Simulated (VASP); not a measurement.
Crystal: GeSe.

```
Ge Se
1.0
    10.79000    0.00000    0.00000
     0.00000    3.82000    0.00000
     0.00000    0.00000    4.38000
Ge Se
4 4
Direct
  0.12100 0.75000 0.89400
  0.62100 0.75000 0.60600
  0.37900 0.25000 0.39400
  0.87900 0.25000 0.10600
  0.85200 0.75000 0.49700
  0.35200 0.75000 0.00300
  0.64800 0.25000 0.99700
  0.14800 0.25000 0.50300
```

```yaml
Program: VASP 6.6.1
Task: relaxation of cell and atoms
Functional: PBE
Dispersion: D3(BJ)
Potentials_or_basis: VASP PAW PBE potentials, release 64 (Ge_d, Se)
Cutoff: 500 eV
k_mesh: 2 × 6 × 6
Occupations: fermi-dirac, width 0.02 eV
Spin: no spin polarisation
```

At the start: pressure 3.4 GPa; volume 22.57 Å³/atom.

Task: How do energy, volume and symmetry change on relaxing?

Result: Over 34 steps the energy falls by 12.2 meV/atom and the volume is 23.56 Å³/atom (+4.4 %); space group Pnma (No. 62, to 0.1 Å) before and after.

Step by step:
```csv
step,energy change (eV),largest force (eV/Å),pressure (GPa),volume (Å³)
1,0.0000,0.2359,3.37,180.53
2,-0.0407,0.3059,-2.43,193.24
3,-0.0854,0.1487,-0.09,187.94
4,-0.0855,0.1444,-0.02,187.79
5,-0.0901,0.0990,0.00,187.96
6,-0.0924,0.0582,0.04,188.17
7,-0.0925,0.0560,0.07,188.20
8,-0.0938,0.0387,-0.05,188.58
9,-0.0941,0.0350,-0.14,188.86
10,-0.0950,0.0467,0.09,188.42
11,-0.0950,0.0507,0.18,188.27
12,-0.0956,0.0426,0.14,188.33
13,-0.0964,0.0242,0.08,188.47
14,-0.0957,0.0237,-0.04,188.75
15,-0.0965,0.0157,0.04,188.55
16,-0.0967,0.0132,-0.01,188.66
17,-0.0967,0.0112,-0.09,188.82
18,-0.0969,0.0119,-0.09,188.75
19,-0.0970,0.0146,-0.01,188.54
20,-0.0971,0.0160,0.02,188.44
21,-0.0971,0.0125,0.01,188.46
22,-0.0972,0.0101,-0.02,188.49
23,-0.0972,0.0090,0.01,188.41
24,-0.0972,0.0088,0.06,188.30
25,-0.0973,0.0091,0.04,188.33
26,-0.0973,0.0114,0.02,188.39
27,-0.0973,0.0161,-0.03,188.49
28,-0.0974,0.0134,-0.02,188.48
29,-0.0974,0.0115,-0.02,188.48
30,-0.0974,0.0080,0.00,188.47
31,-0.0974,0.0064,0.01,188.47
32,-0.0974,0.0057,0.01,188.47
33,-0.0974,0.0056,0.01,188.46
34,-0.0974,0.0040,-0.01,188.51
```

Final structure:
```xyz
8
Lattice="11.0045 0.0000 0.0000 0.0000 3.8879 0.0000 0.0000 0.0000 4.4060" Properties=species:S:1:pos:R:3 pbc="T T T"
Ge    1.3700    2.9160    3.9222
Ge    6.8723    2.9160    2.6869
Ge    4.1323    0.9720    1.7191
Ge    9.6345    0.9720    0.4839
Se    9.4075    2.9160    2.2037
Se    3.9052    2.9160    4.4054
Se    7.0993    0.9720    0.0007
Se    1.5970    0.9720    2.2024
```

The PBE+D3(BJ) cell relaxation behind this (8 atoms in its input) needed 37 min (wall time) on one MPI rank of Intel Xeon 6975P-C (Granite Rapids). The command was `mpirun -np 1 vasp_std > vasp.out`. The host was shared with other jobs.
